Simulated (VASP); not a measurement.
Set up this calculation in VASP 6.6.1, as the native input.

| Property | Result |
| --- | --- |
| Task | single point |
| Functional | PBE |
| Dispersion | D3(BJ) |
| Potentials or basis | VASP PAW PBE potentials, release 64 (Zn, H, O) |
| Cutoff | 520 eV |
| k mesh | 6 × 6 × 6 |
| Occupations | gaussian, width 0.05 eV |
| Spin | no spin polarisation |
| Dipole correction | no |
| Further INCAR settings | ALGO = Normal; EDIFF = 1e-06; NBANDS = 52 |

The structure of Zn3H5O6 (a cell with a defect) lies in POSCAR:

```
Zn3H5O6
1.0
   -1.6096300952      2.7879611063     -4.5472487351
    3.2192601904      0.0000000000     -4.5472487351
   -1.6096300952     -2.7879611063     -4.5472487351
Zn H O
3 5 6
Direct
    0.6717310924      0.6630732670      0.6618618730
    0.3262878409      0.3462591126      0.3225327670
   -0.0142789880     -0.0028955975      0.0103447414
    0.0968425044      0.4750719106      0.8565374640
    0.8149737931      0.2067016049      0.4234313869
    0.6119570647      0.6904061223      0.1432518173
    0.5072902831      0.1586243788      0.8823837511
    0.2083121308      0.8593894288      0.5096075822
    0.4594591365      0.7221359960      0.0747801689
    0.0683480149      0.3965105368      0.7535896403
    0.7432553572      0.0917627294      0.4023861831
    0.9093254899      0.6099637994      0.2586578763
    0.5758764027      0.2590487370      0.9252618363
    0.2608430212      0.9308381902      0.5989298754
```

The input as run:

INCAR

```
  PREC = Accurate
  ENCUT = 520
  EDIFF = 1E-6
  ISMEAR = 0
  SIGMA = 0.05
  LREAL = F
  LASPH = T
  NELM = 120
  ALGO = Normal
  ISIF = 2
  LWAVE = F
  LCHARG = T
  GGA = PE
  IVDW = 12
  LELF = T
  LVHAR = T
  NBANDS = 52
  GGA_COMPAT = F
```

KPOINTS

```
Automatic mesh
0
Gamma
  6 6 6
```

Potentials or basis: VASP PAW PBE potentials, release 64 (Zn, H, O).

The run is started by

```bash
$ cat potpaw_PBE.64/Zn/POTCAR potpaw_PBE.64/H/POTCAR potpaw_PBE.64/O/POTCAR > POTCAR
$ mpirun -np 1 vasp_std > vasp.out
```

It gave:

| Quantity | Value |
| --- | --- |
| Pressure | -4.1 GPa |
| Largest force | 0.359 eV/Å |
| Band gap on the k mesh | zero (an odd number of electrons rules out a gap without spin polarisation) |
| Dispersion energy per atom | -0.125 eV |

Caveat: an odd number of electrons without spin polarisation forces a metal; a magnetic or distorted state may lie lower.

Wall time 15 min on 1 thread of Intel(R) Xeon(R) Platinum 8488C (Sapphire Rapids) (shared host), peak memory 0.62 GiB.
